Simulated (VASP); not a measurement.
Set up this calculation in VASP 6.6.1, as the native input.

| Quantity | Value |
| --- | --- |
| Task | relaxation of the atoms |
| Functional | LDA |
| Potentials or basis | VASP PAW LDA potentials, release 64 (Pt) |
| Cutoff | 520 eV |
| k mesh | 10 × 10 × 1 |
| Occupations | gaussian, width 0.1 eV |
| Spin | no spin polarisation |
| Dipole correction | yes |
| Atoms held fixed (from 0) | [0] |
| Further INCAR settings | ALGO = Normal; EDIFF = 1e-07; IBRION = 2; EDIFFG = -0.03; NSW = 70 |

The structure of Pt lies in POSCAR:

```
Pt
1.0
    2.7531447025      0.0000000000      0.0000000000
    0.0000000000      2.7531447025      0.0000000000
    0.0000000000      0.0000000000     17.8935345775
Pt
3
Selective dynamics
Direct
    0.5000000000      0.5000000000      0.3912027537  F F F
    0.0000000000      0.0000000000      0.5000000000  T T T
    0.5000000000      0.5000000000      0.6087972463  T T T
```

These files were run (other wordings do the same):

INCAR

```
SYSTEM = Pt
PREC     = Accurate       ! precision mode
ENCUT    = 520            ! plane-wave cutoff, eV
EDIFF    = 1E-7           ! SCF threshold, eV
ISMEAR   = 0              ! smearing method
SIGMA    = 0.1            ! smearing width, eV
LREAL    = .False.        ! projectors in reciprocal space
LASPH    = .True.         ! aspherical terms in the spheres
NELM     = 80             ! most SCF steps
ALGO     = Normal         ! electronic algorithm
ISIF     = 2              ! what is computed and relaxed
LWAVE    = .False.        ! write WAVECAR
LCHARG   = .False.        ! write CHGCAR
LDIPOL   = .True.       
IDIPOL   = 3            
DIPOL    = 0.5 0.5 0.500
GGA      = CA             ! functional
IBRION   = 2              ! ionic algorithm
NSW      = 70             ! ionic steps
EDIFFG   = -0.03          ! ionic threshold
```

KPOINTS

```
Automatic mesh
0
Gamma
  10 10 1
  0 0 0
```

Potentials or basis: VASP PAW LDA potentials, release 64 (Pt).

The run is started by

```sh
$ cat potpaw_LDA.64/Pt/POTCAR > POTCAR
$ mpirun -np 1 vasp_std > vasp.out
```

It gave:

```yaml
Energy_gained_by_relaxing: 7.6 meV/atom
Ionic_steps: 8
Band_gap_on_the_k_mesh: zero (bands 15 and 16 overlap by 1.33 eV)
```

Caveat: spin-orbit coupling is left out, which moves the levels of the heavy elements.

Wall time 4.6 min on 1 thread of Intel Xeon 8481C (shared host), peak memory 0.21 GiB.
